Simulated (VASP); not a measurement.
A run of VASP 6.6.1 is set up as follows.

INCAR

```
PREC     = Accurate       # precision mode
ENCUT    = 520            # plane-wave cutoff, eV
EDIFF    = 1E-6           # SCF threshold, eV
ISMEAR   = 0              # smearing method
SIGMA    = 0.05           # smearing width, eV
LREAL    = F              # projectors in reciprocal space
LASPH    = T              # aspherical terms in the spheres
NELM     = 100            # most SCF steps
ALGO     = Normal         # electronic algorithm
ISIF     = 2              # what is computed and relaxed
LWAVE    = F              # write WAVECAR
LCHARG   = T              # write CHGCAR
GGA      = PE             # functional
LELF     = T              # ELF
LVHAR    = T            
NBANDS   = 19             # bands
```

File KPOINTS:

```
Automatic mesh
0
Gamma
  12 12 8
```

File POSCAR:

```
Hg
1.0
    3.6128137748      0.0000000000      0.0000000000
   -1.8064068874      3.1287885081      0.0000000000
    0.0000000000      0.0000000000      5.5622886876
Hg
2
Direct
    0.6666666700      0.3333333300      0.7317769257
    0.3333333300      0.6666666700      0.2682230743
```

Potentials or basis: VASP PAW PBE potentials, release 64 (Hg).

Launch:

```console
$ cat potpaw_PBE.64/Hg/POTCAR > POTCAR
$ mpirun -np 1 vasp_std > vasp.out
```

Question: What does it give for the band gap on the k mesh?

Answer: 0.39 eV (least direct gap 1.31 eV).

Question: Estimate the largest force.

Answer: 0.199 eV/Å.

Question: What does it give for the pressure?

Answer: 0.3 GPa.

Forces on the atoms (eV/Å):
```
Hg   0.000  0.000  0.199
Hg   0.000  0.000 -0.199
```

Caveat: the cell differs from its parent crystal (strained and its atoms moved); spin-orbit coupling is left out, which moves the levels of the heavy elements. A k mesh can miss the band edges.

Run time: a run of the PBE single point behind this (2 atoms in its input) took 1.8 min on one MPI rank of Intel Xeon Platinum 8375C (Ice Lake). The host was shared with other jobs, which can slow a run.
